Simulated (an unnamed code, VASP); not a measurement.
**Two plane-wave programs on AlP**

```xyz
2
Lattice="0.0000 2.7168 2.7168 2.7168 0.0000 2.7168 2.7168 2.7168 0.0000" Properties=species:S:1:pos:R:3 pbc="T T T"
Al    0.0000    0.0000    0.0000
P     1.3584    1.3584    1.3584
```

Alike in both runs: functional LDA; k mesh 12 × 12 × 12; occupations gaussian, width 0.02 eV; no spin polarisation.

The unnamed code relaxed the structure, and its values are those at the end. VASP's run is a single point on that final structure, the one shown.

```csv
,VASP,unnamed code
version,VASP 6.6.1,unnamed code
potentials or method,"VASP PAW LDA potentials, release 64 (Al, P), cutoff 500 eV","scalar-relativistic, plane waves, PAW"
valence electrons in the cell,8,8
```

VASP gave:

| Property | Result |
| --- | --- |
| gap on the k mesh at the Fermi level (eV) | 1.41 |
| least direct gap on the mesh (eV) | 3.24 |
| pressure (GPa) | 0.1 |

Question: Estimate the unnamed code's values.

Answer: gap on the k mesh at the Fermi level (eV): 1.42; least direct gap on the mesh (eV): 3.23; pressure (GPa): 0.0.

LDA's correlation is that of Perdew and Zunger in VASP and of Perdew and Wang (1992) in the unnamed code.

How long it took:

|  | unnamed code | VASP |
| --- | --- | --- |
| wall time | 6.9 s | not given |
| run on | 2 threads | 1 core |
| processor | AMD EPYC 7R43 (Zen 3) | Intel Xeon Platinum 8559C (Emerald Rapids) |
| launch command | `dft run input.yaml --threads 2 --pin off --max-ram 5120MiB --backend cpu --events-out ev --progress --plain --runs-dir out` | `mpirun -np 1 vasp_std > vasp.out` |

Each run was timed once on a host shared with other jobs, which can slow it. The unnamed code's time covers its whole relaxation, of 4 steps. The unnamed code was a development build. These times show the scale of the cost.
